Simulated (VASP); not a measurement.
# GaSn3Te3N (P3m1) in VASP: single point with PBE

Aim: the single point of GaSn3Te3N with PBE.

Everything below comes from runs of VASP 6.6.1. Logs are shortened: lines on timing, memory, paths and dates and some standing lists are left out, and cuts for length are marked.

### Step 1. The cell of the first run

The structure is trigonal, space group P3m1 (No. 156). Conventional cell: a = 4.188 Å, b = 4.188 Å, c = 15.809 Å, α = 90.00°, β = 90.00°, γ = 120.00°. Within 3.7 Å of Ga (site symmetry 3m) lie 4 Te at 2.79 to 3.03 Å. Within 3.2 Å of Sn (site symmetry 3m) lie 3 N at 2.43 Å and 1 Sn at 2.99 Å. Within 3.9 Å of Sn (site symmetry 3m) lie 6 Te at 2.96 to 3.25 Å. Sn (site symmetry 3m) has 3 Te at 2.94 Å and 1 Sn at 2.99 Å and 3 N at 3.66 Å within 3.9 Å. Within 3.9 Å of Te (site symmetry 3m) lie 3 Sn at 2.94 Å and 1 Ga at 3.03 Å. Within 4.0 Å of Te (site symmetry 3m) lie 6 Sn at 2.96 to 3.73 Å and 3 N at 3.91 Å. Te (site symmetry 3m) has 3 Ga at 2.79 Å and 3 Sn at 3.25 Å within 3.7 Å. Within 3.2 Å of N (site symmetry 3m) lie 3 Sn at 2.43 Å.

### Step 2. Single point, PBE (atoms taken out)

Contents of INCAR:

```
PREC = Accurate ; ENCUT = 600
EDIFF = 1E-6 ; ISMEAR = 0
SIGMA = 0.15 ; LREAL = F
LASPH = T ; NELM = 120
ALGO = Normal ; ISIF = 2
LWAVE = F ; LCHARG = F
GGA = PE ; NBANDS = 49
GGA_COMPAT = F
```

Contents of KPOINTS:

```
Automatic mesh
0
Gamma
  3 3 1
```

Contents of POSCAR:

```
GaSn3Te3N
1.0
    4.1877598587      0.0000000000      0.0000000000
   -2.0938799294      3.6267064226      0.0000000000
    0.0000000000      0.0000000000     15.8090134085
Ga Sn Te N
1 3 3 1
Direct
    0.3333333333      0.6666666667      0.4284778963
    0.6666666667      0.3333333333      0.9411014007
    0.6666666667      0.3333333333      0.6538605642
    0.6666666667      0.3333333333      0.1304695111
    0.3333333333      0.6666666667      0.2365978914
    0.3333333333      0.6666666667      0.7615357076
    0.0000000000      0.0000000000      0.5167555838
    0.0000000000      0.0000000000     -0.0437175450
```

Potentials or basis: VASP PAW PBE potentials, release 64 (Ga_d, Sn_d, Te, N).

The run is started by

```console
$ cat potpaw_PBE.64/Ga_d/POTCAR potpaw_PBE.64/Sn_d/POTCAR potpaw_PBE.64/Te/POTCAR potpaw_PBE.64/N/POTCAR > POTCAR
$ mpirun -np 1 vasp_std > vasp.out
```

OUTCAR:

```text
PREC = Accurate
   ENCUT = 600
   EDIFF = 1E-6
   ISMEAR = 0
   LREAL = F
   LASPH = T
   NELM = 120
   ISIF = 2
   GGA = PE

 ion  position               nearest neighbor table
   1  0.333  0.667  0.428-   7 2.79   7 2.79   7 2.79   5 3.03
   2  0.667  0.333  0.941-   8 2.43   8 2.43   8 2.43   4 2.99
   3  0.667  0.333  0.654-   6 2.96   6 2.96   6 2.96   7 3.25   7 3.25   7 3.25
   4  0.667  0.333  0.130-   5 2.94   5 2.94   5 2.94   2 2.99
   5  0.333  0.667  0.237-   4 2.94   4 2.94   4 2.94   1 3.03
   6  0.333  0.667  0.762-   3 2.96   3 2.96   3 2.96
   7  0.000  0.000  0.517-   1 2.79   1 2.79   1 2.79   3 3.25   3 3.25   3 3.25
   8  0.000  0.000  0.956-   2 2.43   2 2.43   2 2.43

  LATTYP: Found a hexagonal cell.
 ALAT       =     4.1877598587
 C/A-ratio  =     3.7750525202

  Lattice vectors:

 A1 = (   4.1877598587,   0.0000000000,   0.0000000000)
 A2 = (  -2.0938799294,   3.6267064226,   0.0000000000)
 A3 = (   0.0000000000,   0.0000000000,  15.8090134085)

Analysis of symmetry for initial positions (statically):
=====================================================================
 Subroutine PRICEL returns:
 Original cell was already a primitive cell.

 Routine SETGRP: Setting up the symmetry group for a
 hexagonal supercell.

 Subroutine GETGRP returns: Found  6 space group operations
 (whereof  6 operations were pure point group operations)
 out of a pool of 24 trial point group operations.

The static configuration has the point symmetry C_3v.

Analysis of symmetry for dynamics (positions and initial velocities):
=====================================================================
 Subroutine PRICEL returns:
 Original cell was already a primitive cell.

 Routine SETGRP: Setting up the symmetry group for a
 hexagonal supercell.

 Subroutine GETGRP returns: Found  6 space group operations
 (whereof  6 operations were pure point group operations)
 out of a pool of 24 trial point group operations.

The dynamic configuration has the point symmetry C_3v.

 Subroutine INISYM returns: Found  6 space group operations
 (whereof  6 operations are pure point group operations),
 and found     1 'primitive' translations

----------------------------------------------------------------------------------------

                                     Primitive cell

  volume of cell :     240.1037

  direct lattice vectors                    reciprocal lattice vectors
     4.187759859  0.000000000  0.000000000     0.238791152  0.137866136  0.000000000
    -2.093879929  3.626706423  0.000000000     0.000000000  0.275732272  0.000000000
     0.000000000  0.000000000 15.809013409     0.000000000  0.000000000  0.063255054

  length of vectors
     4.187759859  4.187759859 15.809013409     0.275732272  0.275732272  0.063255054

  position of ions in fractional coordinates (direct lattice)
     0.333333333  0.666666667  0.428477896
     0.666666667  0.333333333  0.941101401
     0.666666667  0.333333333  0.653860564
     0.666666667  0.333333333  0.130469511
     0.333333333  0.666666667  0.236597891
     0.333333333  0.666666667  0.761535708
     0.000000000  0.000000000  0.516755584
     0.000000000  0.000000000  0.956282455

  ion indices of the primitive-cell ions
   primitive index   ion index
                 1           1
                 2           2
                 3           3
                 4           4
                 5           5
                 6           6
                 7           7
                 8           8

----------------------------------------------------------------------------------------

 KPOINTS: Automatic mesh

Automatic generation of k-mesh.
 Grid dimensions read from file:
 generate k-points for:    3    3    1

 Generating k-lattice:

  Cartesian coordinates                     Fractional coordinates (reciprocal lattice)
     0.079597051  0.045955379  0.000000000     0.333333333  0.000000000  0.000000000
     0.000000000  0.091910757  0.000000000     0.000000000  0.333333333  0.000000000
     0.000000000  0.000000000  0.063255054     0.000000000  0.000000000  1.000000000

  Length of vectors
     0.091910757  0.091910757  0.063255054

  Shift w.r.t. Gamma in fractional coordinates (k-lattice)
     0.000000000  0.000000000  0.000000000

 Subroutine IBZKPT returns following result:
 ===========================================

 Found      3 irreducible k-points:

 Following reciprocal coordinates:
            Coordinates               Weight
  0.000000  0.000000  0.000000      1.000000
  0.333333  0.000000  0.000000      6.000000
  0.333333  0.333333  0.000000      2.000000
   k-points           NKPTS =      3   k-points in BZ     NKDIM =      3   number of bands    NBANDS=     49
   number of dos      NEDOS =    301   number of ions     NIONS =      8
   total plane-waves  NPLWV = 163296
   dimension x,y,z NGX =    36 NGY =   36 NGZ =  126
   dimension x,y,z NGXF=    72 NGYF=   72 NGZF=  252
   ions per type =               1   3   3   1
   NGX,Y,Z   is equivalent  to a cutoff of  14.29, 14.29, 13.25 a.u.
   NGXF,Y,Z  is equivalent  to a cutoff of  28.58, 28.58, 26.50 a.u.
 SYSTEM =  unknown system
   PREC   = accura    normal or accurate (medium, high low for compatibility)
   ISTART =      0    job   : 0-new  1-cont  2-samecut
   ICHARG =      2    charge: 1-file 2-atom 10-const
   ISPIN  =      1    spin polarized calculation?
   LNONCOLLINEAR =      F non collinear calculations
   LSORBIT =      F    spin-orbit coupling
   LASPH  =      T    aspherical Exc in radial PAW
   ENCUT  =  600.0 eV  44.10 Ry    6.64 a.u.   8.36  8.36 31.57*2*pi/ulx,y,z
   NELM   =    120;   NELMIN=  2; NELMDL= -5     # of ELM steps
   EDIFF  = 0.1E-05   stopping-criterion for ELM
   LREAL  =      F    real-space projection
   EDIFFG = 0.1E-04   stopping-criterion for IOM
   NSW    =      0    number of steps for IOM
   IBRION =     -1    ionic relax: 0-MD 1-quasi-New 2-CG
   NFREE  =      0    steps in history (QN), initial steepest desc. (CG)
   ISIF   =      2    stress and relaxation
   ISYM   =      2    0-nonsym 1-usesym 2-fastsym
   POTIM  = 0.5000    time-step for ionic-motion
   TEBEG  =    0.0;   TEEND  =   0.0 temperature during run
   PSTRESS=    0.0 pullay stress
   NELECT =      78.0000    total number of electrons
   NUPDOWN=      -1.0000    fix difference up-down
   EMIN   =  10.00;   EMAX   =-10.00  energy-range for DOS
   EFERMI =   0.00;   METHOD = LEGACY
   ISMEAR =     0;   SIGMA  =   0.15  broadening in eV -4-tet -1-fermi 0-gaus
   EFERMI_NEDOS =   21; number of points for ismear=-14 and -15
   IALGO  =     38    algorithm
   IMIX   =      4    mixing-type and parameters
     AMIX     =   0.40;   BMIX     =  1.00
     AMIX_MAG =   1.60;   BMIX_MAG =  1.00
  volume/ion in A,a.u.               =      30.01       202.54
  Fermi-wavevector in a.u.,A,eV,Ry     =   1.125400  2.126697 17.232106  1.266524
  Thomas-Fermi vector in A             =   2.262076
   LORBIT       =      0    0 simple, 1 ext, 2 COOP (PROOUT), +10 PAW based schemes
   GGA     = PE    functional components
   LHFCALC =     F    Hartree Fock is set to
   AEXX    =    0.0000 exact exchange contribution
   IVDW    =     0    specifies the selected vdW correction
   LEPSILON=     F    determine dielectric tensor
   LRPA    =     F    only Hartree local field effects (RPA)
 non-spin polarized calculation
 Gauss-broadening in eV      SIGMA  =   0.15
  energy-cutoff  :      600.00
  volume of cell :      240.10
 maximum number of plane-waves:      8073
 NGX is ok and might be reduce to    36

 number of electron      78.0000003 magnetization

 Free energy of the ion-electron system (eV)
  ---------------------------------------------------
  ext. energy  EPLUGINS =         0.00000000
  ---------------------------------------------------
  free energy    TOTEN  =       -30.76268305 eV

  energy without entropy =      -30.74970978  energy(sigma->0) =      -30.75619641

 E-fermi :   5.3272     XC(G=0):  -9.0760

 val. band max:        5.2120875967   @ k =   0.0000   0.0000   0.0000
 cond. band min:       5.5384927583   @ k =   0.3333   0.0000   0.0000
 fundamental gap:      0.3264051616
 Fermi energy:         5.3271660842

 k-point     1 :       0.0000    0.0000    0.0000
  band No.  band energies     occupation
      1     -16.4102      2.00000
      2     -16.3803      2.00000
      3     -16.3803      2.00000
      4     -16.3602      2.00000
      5     -16.3602      2.00000
      6     -16.3578      2.00000
      7     -16.3578      2.00000
      8     -16.3367      2.00000
      9     -16.3367      2.00000
     10     -16.3360      2.00000
     11     -16.1061      2.00000
     12     -16.0524      2.00000
     13     -16.0524      2.00000
     14     -15.9522      2.00000
     15     -15.9522      2.00000
     16      -9.6661      2.00000
     17      -9.6661      2.00000
     18      -9.6610      2.00000
     19      -9.6378      2.00000
     20      -9.6378      2.00000
     21      -7.9169      2.00000
     22      -7.2982      2.00000
     23      -6.9826      2.00000
     24      -6.5404      2.00000
     25      -2.0920      2.00000
     26      -1.5960      2.00000
     27       0.4063      2.00000
     28       0.8516      2.00000
     29       2.8943      2.00000
     30       3.4220      2.00000
     31       3.4220      2.00000
     32       3.8583      2.00000
     33       3.8583      2.00000
     34       3.9361      2.00000
     35       4.1183      2.00000
     36       4.1183      2.00000
     37       4.2939      2.00000
     38       4.2939      2.00000
     39       5.2121      1.72207
     40       6.0913      0.00000
     41       6.8555      0.00000
     42       7.4114      0.00000
     43       7.4114      0.00000
     44       7.5846      0.00000
     45       7.8397      0.00000
     46       7.8397      0.00000
     47       8.1158      0.00000
     48       9.0127      0.00000
     49       9.0215      0.00000

 k-point     2 :       0.3333    0.0000    0.0000
  band No.  band energies     occupation
      1     -16.4046      2.00000
      2     -16.3861      2.00000
      3     -16.3706      2.00000
      4     -16.3691      2.00000
      5     -16.3637      2.00000
      6     -16.3564      2.00000
      7     -16.3507      2.00000
      8     -16.3433      2.00000
      9     -16.3346      2.00000
     10     -16.3277      2.00000
     11     -16.0922      2.00000
     12     -16.0583      2.00000
     13     -16.0536      2.00000
     14     -15.9619      2.00000
     15     -15.9358      2.00000
     16      -9.7016      2.00000
     17      -9.6614      2.00000
     18      -9.6518      2.00000
     19      -9.6407      2.00000
     20      -9.6325      2.00000
     21      -7.4756      2.00000
     22      -6.4567      2.00000
     23      -6.2406      2.00000
     24      -5.8914      2.00000
     25      -2.0839      2.00000
     26      -1.8019      2.00000
     27      -0.8538      2.00000
     28      -0.5822      2.00000
     29       0.9628      2.00000
     30       1.6781      2.00000
     31       2.1836      2.00000
     32       2.6111      2.00000
     33       2.8200      2.00000
     34       3.0707      2.00000
     35       3.1993      2.00000
     36       3.6133      2.00000
     37       3.6762      2.00000
     38       4.3056      2.00000
     39       4.8378      2.00000
     40       5.5385      0.04633
     41       6.2589      0.00000
     42       6.8084      0.00000
     43       7.1698      0.00000
     44       7.7518      0.00000
     45       8.0703      0.00000
     46       8.2932      0.00000
     47       8.3024      0.00000
     48       8.9271      0.00000
     49       9.6853      0.00000

 k-point     3 :       0.3333    0.3333    0.0000
  band No.  band energies     occupation
      1     -16.3998      2.00000
      2     -16.3858      2.00000
      3     -16.3727      2.00000
      4     -16.3648      2.00000
      5     -16.3607      2.00000
      6     -16.3596      2.00000
      7     -16.3562      2.00000
      8     -16.3387      2.00000
      9     -16.3382      2.00000
     10     -16.3253      2.00000
     11     -16.0837      2.00000
     12     -16.0587      2.00000
     13     -16.0569      2.00000
     14     -15.9612      2.00000
     15     -15.9348      2.00000
     16      -9.7118      2.00000
     17      -9.6637      2.00000
     18      -9.6475      2.00000
     19      -9.6362      2.00000
     20      -9.6362      2.00000
     21      -7.2152      2.00000
     22      -5.7714      2.00000
     23      -5.7319      2.00000
     24      -5.4755      2.00000
     25      -2.4660      2.00000
     26      -2.1803      2.00000
     27      -1.2106      2.00000
     28      -1.2007      2.00000
     29       0.9750      2.00000
     30       0.9786      2.00000
     31       1.3055      2.00000
     32       1.3986      2.00000
     33       1.6381      2.00000
     34       2.6753      2.00000
     35       2.7140      2.00000
     36       2.8265      2.00000
     37       3.9234      2.00000
     38       4.2417      2.00000
     39       4.6942      2.00000
     40       5.9464      0.00000
     41       6.2198      0.00000
     42       6.6586      0.00000
     43       7.5942      0.00000
     44       7.6008      0.00000
     45       8.3221      0.00000
     46       8.8265      0.00000
     47       9.0857      0.00000
     48       9.6126      0.00000
     49      10.2401      0.00000

------------------------ aborting loop because EDIFF is reached ----------------------------------------

  FORCE on cell =-STRESS in cart. coord.  units (eV):
  Direction    XX          YY          ZZ          XY          YZ          ZX
  --------------------------------------------------------------------------------------
  -------------------------------------------------------------------------------------
  Total       -0.1246104     -0.1246104      0.0690530      0.0000000      0.0000000      0.0000000
  in kB       -0.8315070     -0.8315070      0.4607804      0.0000000      0.0000000      0.0000000
  external PRESSURE =      -0.4007446 kB  Pullay stress =       0.0000000 kB

 VOLUME and BASIS-vectors are now :
 -----------------------------------------------------------------------------
  energy-cutoff  :      600.00
  volume of cell :      240.10
      direct lattice vectors                 reciprocal lattice vectors
     4.187759859  0.000000000  0.000000000     0.238791152  0.137866136  0.000000000
    -2.093879929  3.626706423  0.000000000     0.000000000  0.275732272  0.000000000
     0.000000000  0.000000000 15.809013409     0.000000000  0.000000000  0.063255054

 POSITION                                       TOTAL-FORCE (eV/Angst)
 -----------------------------------------------------------------------------------
     -0.00000      2.41780      6.77381         0.000000     -0.000000     -0.010770
      2.09388      1.20890     14.87788        -0.000000     -0.000000      0.056882
      2.09388      1.20890     10.33689        -0.000000     -0.000000     -0.005967
      2.09388      1.20890      2.06259         0.000000      0.000000     -0.029509
     -0.00000      2.41780      3.74038        -0.000000     -0.000000     -0.004743
     -0.00000      2.41780     12.03913         0.000000     -0.000000     -0.016933
      0.00000      0.00000      8.16940         0.000000     -0.000000      0.028322
      0.00000      0.00000     15.11788         0.000000     -0.000000     -0.017282
 -----------------------------------------------------------------------------------
    total drift:                               -0.000000      0.000000      0.000617

  FREE ENERGIE OF THE ION-ELECTRON SYSTEM (eV)
  ---------------------------------------------------
  free  energy   TOTEN  =       -30.7626830469 eV

  energy  without entropy=      -30.7497097754  energy(sigma->0) =      -30.75619641
```

It took 1.7 min on 1 thread of Intel Xeon 8481C, shared host; peak memory 0.41 GiB.

What came out:

| Quantity | Value |
| --- | --- |
| Free energy | -30.7627 eV |
| Pressure | 0.0 GPa |
| Largest force | 0.057 eV/Å |
| Band gap on the k mesh | 0.33 eV (least direct gap 0.70 eV) |

Forces in eV/Å, atoms in the order of the input:
```
Ga   0.000  0.000 -0.011
Sn   0.000  0.000  0.057
Sn   0.000  0.000 -0.006
Sn   0.000  0.000 -0.030
Te   0.000  0.000 -0.005
Te   0.000  0.000 -0.017
Te   0.000  0.000  0.028
N    0.000  0.000 -0.017
```

Stress tensor (GPa, compression positive):
```
-0.08  0.00  0.00
 0.00 -0.08  0.00
 0.00  0.00  0.05
```

Levels at points of the mesh, in eV from the valence-band top:
| k point | band 35 | band 36 | band 37 | band 38 | band 39 | band 40 | band 41 | band 42 | band 43 | band 44 |
| --- | --- | --- | --- | --- | --- | --- | --- | --- | --- | --- |
| (0.00, 0.00, 0.00) | -1.09 | -1.09 | -0.92 | -0.92 | 0.00 | 0.88 | 1.64 | 2.20 | 2.20 | 2.37 |

Caveat: the k points lie up to 0.58 Å⁻¹ apart; the cell differs from its parent crystal (atoms taken out); semilocal functionals underestimate gaps, and a narrow one can read as zero; spin-orbit coupling is left out, which moves the levels of the heavy elements.
